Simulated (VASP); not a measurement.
# RbN (Pm-3m) in VASP: single point with r2SCAN

Aim: the single point of RbN with r2SCAN.

All numbers are computed with VASP 6.6.1; they aren't measurements. Logs are shortened: lines on timing, memory, paths and dates and some standing lists are left out, and cuts for length are marked.

### Step 1. The cell of the first run

The structure is cubic, space group Pm-3m (No. 221). The conventional cell has a = 4.266 Å, b = 4.266 Å, c = 4.266 Å, α = 90.00°, β = 90.00°, γ = 90.00°. Within 4.9 Å of N (site symmetry m-3m) lie 8 Rb at 3.69 Å and 6 N at 4.27 Å. Rb (site symmetry m-3m) has 8 N at 3.69 Å and 6 Rb at 4.27 Å within 4.9 Å.

### Step 2. Single point, r2SCAN

Contents of POSCAR:

```
RbN
1.0
    4.2660270000      0.0000000000      0.0000000000
    0.0000000000      4.2660270000      0.0000000000
    0.0000000000      0.0000000000      4.2660270000
N Rb
1 1
Direct
    0.5000000000      0.5000000000      0.5000000000
    0.0000000000      0.0000000000      0.0000000000
```

Contents of INCAR.step1:

```
ALGO = Normal ; EDIFF = 1E-5
ENCUT = 660 ; GGA = PE
GGA_COMPAT = False ; ISMEAR = -5
LASPH = True ; LCHARG = False
LREAL = False ; LWAVE = True
NBANDS = 14 ; NELM = 120
PREC = Accurate ; SIGMA = 0.1
```

Contents of INCAR.step2:

```
ALGO = Normal ; EDIFF = 1E-6
ENCUT = 660 ; GGA_COMPAT = False
ISIF = 2 ; ISMEAR = -5
ISTART = 1 ; LASPH = True
LCHARG = False ; LMIXTAU = True
LREAL = False ; LWAVE = False
METAGGA = R2SCAN ; NBANDS = 14
NELM = 120 ; PREC = Accurate
SIGMA = 0.1
```

Contents of KPOINTS:

```
k-points
0
Gamma
  6 6 6
```

Potentials or basis: VASP PAW PBE potentials, release 64 (N, Rb_sv).

Run with:

```bash
> cat potpaw_PBE.64/N/POTCAR potpaw_PBE.64/Rb_sv/POTCAR > POTCAR
> cp INCAR.step1 INCAR
> mpirun -np 1 vasp_std > vasp.out
> cp INCAR.step2 INCAR
> mpirun -np 1 vasp_std > vasp.out
```

OUTCAR:

```text
EDIFF = 1E-6
   ENCUT = 660
   ISIF = 2
   ISMEAR = -5
   ISTART = 1
   LASPH = True
   LREAL = False
   METAGGA = R2SCAN
   NELM = 120
   PREC = Accurate

 ion  position               nearest neighbor table
   1  0.500  0.500  0.500-   2 3.69   2 3.69   2 3.69   2 3.69   2 3.69   2 3.69   2 3.69   2 3.69

   2  0.000  0.000  0.000-   1 3.69   1 3.69   1 3.69   1 3.69   1 3.69   1 3.69   1 3.69   1 3.69

  LATTYP: Found a simple cubic cell.
 ALAT       =     4.2660270000

  Lattice vectors:

 A1 = (   4.2660270000,   0.0000000000,   0.0000000000)
 A2 = (   0.0000000000,   4.2660270000,   0.0000000000)
 A3 = (   0.0000000000,   0.0000000000,   4.2660270000)

Analysis of symmetry for initial positions (statically):
=====================================================================
 Subroutine PRICEL returns:
 Original cell was already a primitive cell.

 Routine SETGRP: Setting up the symmetry group for a
 simple cubic supercell.

 Subroutine GETGRP returns: Found 48 space group operations
 (whereof 48 operations were pure point group operations)
 out of a pool of 48 trial point group operations.

The static configuration has the point symmetry O_h .

Analysis of symmetry for dynamics (positions and initial velocities):
=====================================================================
 Subroutine PRICEL returns:
 Original cell was already a primitive cell.

 Routine SETGRP: Setting up the symmetry group for a
 simple cubic supercell.

 Subroutine GETGRP returns: Found 48 space group operations
 (whereof 48 operations were pure point group operations)
 out of a pool of 48 trial point group operations.

The dynamic configuration has the point symmetry O_h .

 Subroutine INISYM returns: Found 48 space group operations
 (whereof 48 operations are pure point group operations),
 and found     1 'primitive' translations

----------------------------------------------------------------------------------------

                                     Primitive cell

  volume of cell :      77.6374

  direct lattice vectors                    reciprocal lattice vectors
     4.266027000  0.000000000  0.000000000     0.234410143  0.000000000  0.000000000
     0.000000000  4.266027000  0.000000000     0.000000000  0.234410143  0.000000000
     0.000000000  0.000000000  4.266027000     0.000000000  0.000000000  0.234410143

  length of vectors
     4.266027000  4.266027000  4.266027000     0.234410143  0.234410143  0.234410143

  position of ions in fractional coordinates (direct lattice)
     0.500000000  0.500000000  0.500000000
     0.000000000  0.000000000  0.000000000

  ion indices of the primitive-cell ions
   primitive index   ion index
                 1           1
                 2           2

----------------------------------------------------------------------------------------

 KPOINTS: k-points

Automatic generation of k-mesh.
 Grid dimensions read from file:
 generate k-points for:    6    6    6

 Generating k-lattice:

  Cartesian coordinates                     Fractional coordinates (reciprocal lattice)
     0.039068357  0.000000000  0.000000000     0.166666667  0.000000000  0.000000000
     0.000000000  0.039068357  0.000000000     0.000000000  0.166666667  0.000000000
     0.000000000  0.000000000  0.039068357     0.000000000  0.000000000  0.166666667

  Length of vectors
     0.039068357  0.039068357  0.039068357

  Shift w.r.t. Gamma in fractional coordinates (k-lattice)
     0.000000000  0.000000000  0.000000000

 TETIRR: Found    104 inequivalent tetrahedra from     1296

 Subroutine IBZKPT returns following result:
 ===========================================

 Found     20 irreducible k-points:

 Following reciprocal coordinates:
            Coordinates               Weight
  0.000000  0.000000  0.000000      1.000000
  0.166667  0.000000  0.000000      6.000000
  0.333333  0.000000  0.000000      6.000000
  0.500000  0.000000  0.000000      3.000000
  0.166667  0.166667  0.000000     12.000000
  0.333333  0.166667  0.000000     24.000000
[... 12 lines left out ...]
  0.500000  0.500000  0.333333      6.000000
  0.500000  0.500000  0.500000      1.000000
   k-points           NKPTS =     20   k-points in BZ     NKDIM =     20   number of bands    NBANDS=     14
   number of dos      NEDOS =    301   number of ions     NIONS =      2
   total plane-waves  NPLWV =  46656
   dimension x,y,z NGX =    36 NGY =   36 NGZ =   36
   dimension x,y,z NGXF=    72 NGYF=   72 NGZF=   72
   ions per type =               1   1
   NGX,Y,Z   is equivalent  to a cutoff of  14.03, 14.03, 14.03 a.u.
   NGXF,Y,Z  is equivalent  to a cutoff of  28.06, 28.06, 28.06 a.u.
 SYSTEM =  unknown system
   PREC   = accura    normal or accurate (medium, high low for compatibility)
   ISTART =      1    job   : 0-new  1-cont  2-samecut
   ICHARG =      0    charge: 1-file 2-atom 10-const
   ISPIN  =      1    spin polarized calculation?
   LNONCOLLINEAR =      F non collinear calculations
   LSORBIT =      F    spin-orbit coupling
   LASPH  =      T    aspherical Exc in radial PAW
   ENCUT  =  660.0 eV  48.51 Ry    6.96 a.u.   8.94  8.94  8.94*2*pi/ulx,y,z
   NELM   =    120;   NELMIN=  2; NELMDL=  0     # of ELM steps
   EDIFF  = 0.1E-05   stopping-criterion for ELM
   LREAL  =      F    real-space projection
   EDIFFG = 0.1E-04   stopping-criterion for IOM
   NSW    =      0    number of steps for IOM
   IBRION =     -1    ionic relax: 0-MD 1-quasi-New 2-CG
   NFREE  =      0    steps in history (QN), initial steepest desc. (CG)
   ISIF   =      2    stress and relaxation
   ISYM   =      2    0-nonsym 1-usesym 2-fastsym
   POTIM  = 0.5000    time-step for ionic-motion
   TEBEG  =    0.0;   TEEND  =   0.0 temperature during run
   PSTRESS=    0.0 pullay stress
   NELECT =      14.0000    total number of electrons
   NUPDOWN=      -1.0000    fix difference up-down
   EMIN   =  10.00;   EMAX   =-10.00  energy-range for DOS
   EFERMI =   0.00;   METHOD = LEGACY
   ISMEAR =    -5;   SIGMA  =   0.10  broadening in eV -4-tet -1-fermi 0-gaus
   EFERMI_NEDOS =   21; number of points for ismear=-14 and -15
   IALGO  =     38    algorithm
   IMIX   =      4    mixing-type and parameters
     AMIX     =   0.40;   BMIX     =  1.00
     AMIX_MAG =   1.60;   BMIX_MAG =  1.00
  volume/ion in A,a.u.               =      38.82       261.96
  Fermi-wavevector in a.u.,A,eV,Ry     =   0.924898  1.747804 11.638921  0.855437
  Thomas-Fermi vector in A             =   2.050694
   LORBIT       =      0    0 simple, 1 ext, 2 COOP (PROOUT), +10 PAW based schemes
   METAGGA = R2SCAN    functional components
   LHFCALC =     F    Hartree Fock is set to
   AEXX    =    0.0000 exact exchange contribution
   IVDW    =     0    specifies the selected vdW correction
   LEPSILON=     F    determine dielectric tensor
   LRPA    =     F    only Hartree local field effects (RPA)
 non-spin polarized calculation
 Fermi weights with tetrahedron method with Bloechl corrections
  energy-cutoff  :      660.00
  volume of cell :       77.64
 maximum number of plane-waves:      3016
 NGX is ok and might be reduce to    36

 number of electron      13.9999999 magnetization

 Free energy of the ion-electron system (eV)
  ---------------------------------------------------
  ext. energy  EPLUGINS =         0.00000000
  ---------------------------------------------------
  free energy    TOTEN  =       -18.59622156 eV

  energy without entropy =      -18.59622156  energy(sigma->0) =      -18.59622156

 E-fermi :  -1.6564     XC(G=0):  -6.9152

 val. band max:       -1.6503982570   @ k =   0.5000   0.1667   0.0000
 cond. band min:      -1.6543786523   @ k =   0.1667   0.1667   0.1667
 fundamental gap:     -0.0039803953
 Fermi energy:        -1.6564178074

 k-point     1 :       0.0000    0.0000    0.0000
  band No.  band energies     occupation
      1     -29.2060      2.00000
      2     -13.7996      2.00000
      3     -12.6281      2.00000
      4     -12.6281      2.00000
      5     -12.6281      2.00000
      6      -1.5014      0.87152
      7      -1.5014      0.00000
      8      -1.5014      0.00000
      9       1.2306      0.00000
     10       3.8710      0.00000
     11       3.8710      0.00000
     12       8.0051      0.00000
     13       8.0051      0.00000
     14       8.0051      0.00000

 k-point     2 :       0.1667    0.0000    0.0000
  band No.  band energies     occupation
      1     -29.2030      2.00000
      2     -13.8141      2.00000
      3     -12.6515      2.00000
      4     -12.6225      2.00000
      5     -12.6225      2.00000
      6      -1.7803      1.98991
      7      -1.5060     -0.21980
      8      -1.5060      0.00000
      9       1.7256      0.00000
     10       4.0175      0.00000
     11       4.1806      0.00000
     12       7.6462      0.00000
     13       7.6462      0.00000
     14       8.0741      0.00000

 k-point     3 :       0.3333    0.0000    0.0000
  band No.  band energies     occupation
      1     -29.1970      2.00000
      2     -13.8472      2.00000
      3     -12.6917      2.00000
      4     -12.6112      2.00000
      5     -12.6112      2.00000
      6      -2.2153      2.00000
      7      -1.5158     -0.66961
      8      -1.5158      0.00000
      9       2.8271      0.00000
     10       4.3730      0.00000
     11       4.6120      0.00000
     12       7.1276      0.00000
     13       7.1276      0.00000
     14       8.2218      0.00000
[... 256 lines left out ...]
 k-point    19 :       0.5000    0.5000    0.3333
  band No.  band energies     occupation
      1     -29.1738      2.00000
      2     -13.6812      2.00000
      3     -12.8013      2.00000
      4     -12.8013      2.00000
      5     -12.7423      2.00000
      6      -2.0781      2.00000
      7      -2.0781      2.00000
      8      -1.9525      2.15857
      9       5.1033      0.00000
     10       5.5239      0.00000
     11       5.6450      0.00000
     12       5.6450      0.00000
     13       6.8173      0.00000
     14       6.8173      0.00000

 k-point    20 :       0.5000    0.5000    0.5000
  band No.  band energies     occupation
      1     -29.1709      2.00000
      2     -13.6700      2.00000
      3     -12.7927      2.00000
      4     -12.7927      2.00000
      5     -12.7927      2.00000
      6      -2.1062      2.00000
      7      -2.1062      2.00000
      8      -2.1062      2.00000
      9       5.4951      0.00000
     10       5.4951      0.00000
     11       5.4951      0.00000
     12       6.7878      0.00000
     13       6.7878      0.00000
     14       6.7878      0.00000

------------------------ aborting loop because EDIFF is reached ----------------------------------------

  FORCE on cell =-STRESS in cart. coord.  units (eV):
  Direction    XX          YY          ZZ          XY          YZ          ZX
  --------------------------------------------------------------------------------------
  -------------------------------------------------------------------------------------
  Total       -2.2303744     -2.2303744     -2.2303744      0.0000000      0.0000000      0.0000000
  in kB      -46.0275169    -46.0275169    -46.0275169      0.0000000      0.0000000      0.0000000
  external PRESSURE =     -46.0275169 kB  Pullay stress =       0.0000000 kB

 VOLUME and BASIS-vectors are now :
 -----------------------------------------------------------------------------
  energy-cutoff  :      660.00
  volume of cell :       77.64
      direct lattice vectors                 reciprocal lattice vectors
     4.266027000  0.000000000  0.000000000     0.234410143  0.000000000  0.000000000
     0.000000000  4.266027000  0.000000000     0.000000000  0.234410143  0.000000000
     0.000000000  0.000000000  4.266027000     0.000000000  0.000000000  0.234410143

 POSITION                                       TOTAL-FORCE (eV/Angst)
 -----------------------------------------------------------------------------------
      2.13301      2.13301      2.13301         0.000000      0.000000      0.000000
      0.00000      0.00000      0.00000         0.000000      0.000000      0.000000
 -----------------------------------------------------------------------------------
    total drift:                                0.000000      0.000000      0.000000

  FREE ENERGIE OF THE ION-ELECTRON SYSTEM (eV)
  ---------------------------------------------------
  free  energy   TOTEN  =       -18.5962215560 eV

  energy  without entropy=      -18.5962215560  energy(sigma->0) =      -18.59622156
```

Wall time 2.2 min (1 thread of Intel Xeon 8481C, shared host); peak memory 0.22 GiB.

Results:

- Free energy: -18.5962 eV
- Pressure: -4.6 GPa
- Band gap on the k mesh: zero (bands 7 and 8 overlap by 0.60 eV)

Levels at points of the mesh, in eV from the Fermi level:
| k point | band 4 | band 5 | band 6 | band 7 | band 8 | band 9 | band 10 | band 11 |
| --- | --- | --- | --- | --- | --- | --- | --- | --- |
| (0.00, 0.00, 0.00) | -10.97 | -10.97 | 0.16 | 0.16 | 0.16 | 2.89 | 5.53 | 5.53 |
| (0.50, 0.00, 0.00) | -10.95 | -10.95 | -0.74 | 0.14 | 0.14 | 5.42 | 6.01 | 6.26 |
| (0.50, 0.50, 0.00) | -11.17 | -10.93 | -0.34 | -0.34 | 0.24 | 5.27 | 5.65 | 8.11 |
| (0.50, 0.50, 0.50) | -11.14 | -11.14 | -0.45 | -0.45 | -0.45 | 7.15 | 7.15 | 7.15 |

Caveat: the cell stands under tension; the PAW data sets were made with another functional, which shifts forces and pressure a little; tetrahedron occupations give inexact forces and stress in metals.
